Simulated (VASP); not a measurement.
**CoSbH4: single point with PBE**

The system is CoSbH4.

```
Co Sb H
1.0
     2.62335   -2.68399    0.00000
     2.62335    2.68399    0.00000
     0.00000    0.00000    5.17385
Co Sb H
1 1 4
Direct
  0.50000 0.50000 0.50000
  0.00000 0.00000 0.50000
  0.58406 0.58406 0.79530
  0.41594 0.41594 0.79530
  0.41594 0.41594 0.20470
  0.58406 0.58406 0.20470
```

```
Program                : VASP 6.6.1
Task                   : single point
Functional             : PBE
Potentials or basis    : VASP PAW PBE potentials, release 64 (Co_sv, Sb_d_GW, H)
Cutoff                 : 690 eV
k mesh                 : 8 × 8 × 6
Occupations            : gaussian, width 0.1 eV
Spin                   : no spin polarisation
Dipole correction      : no
Further INCAR settings : ALGO = Normal; EDIFF = 1e-06; NBANDS = 27
```

The pressure is -0.3 GPa, the largest force is 0.008 eV/Å and the band gap on the k mesh is zero (bands 18 and 19 overlap by 0.99 eV).

Forces in eV/Å, atoms in the order of the input:
```
Co   0.000  0.000  0.000
Sb   0.000  0.000  0.000
H   -0.007  0.000 -0.004
H    0.007  0.000 -0.004
H    0.007  0.000  0.004
H   -0.007  0.000  0.004
```

Levels at points of the mesh, in eV from the Fermi level:
| k point | band 15 | band 16 | band 17 | band 18 | band 19 | band 20 | band 21 | band 22 |
| --- | --- | --- | --- | --- | --- | --- | --- | --- |
| (0.00, 0.00, 0.00) | -1.63 | -1.40 | -0.93 | -0.21 | 0.19 | 0.21 | 2.60 | 5.87 |
| (0.50, 0.00, 0.00) | -2.58 | -1.85 | -1.11 | 0.52 | 1.09 | 1.92 | 3.60 | 4.53 |
| (0.50, 0.50, 0.00) | -2.83 | -1.93 | -1.29 | -0.95 | -0.36 | 0.30 | 3.79 | 3.87 |
| (0.00, 0.00, 0.50) | -1.65 | -1.40 | -0.67 | -0.54 | 0.29 | 0.48 | 4.75 | 5.63 |
| (0.50, 0.00, 0.50) | -2.57 | -1.91 | -1.08 | -0.17 | 2.46 | 3.71 | 3.82 | 5.48 |
| (0.50, 0.50, 0.50) | -3.07 | -2.03 | -1.17 | -0.95 | -0.46 | -0.32 | 2.45 | 3.84 |

Run time: 6.7 min on 1 thread of Intel(R) Xeon(R) Platinum 8259CL CPU @ 2.50GHz (Skylake/Cascade Lake), with other jobs on the host, peak memory 0.43 GiB.

Caveat: spin-orbit coupling is left out, which moves the levels of the heavy elements; the run has no spin polarisation. Spin polarisation is off, so any magnetic state and its effect on volume and gap are missing.
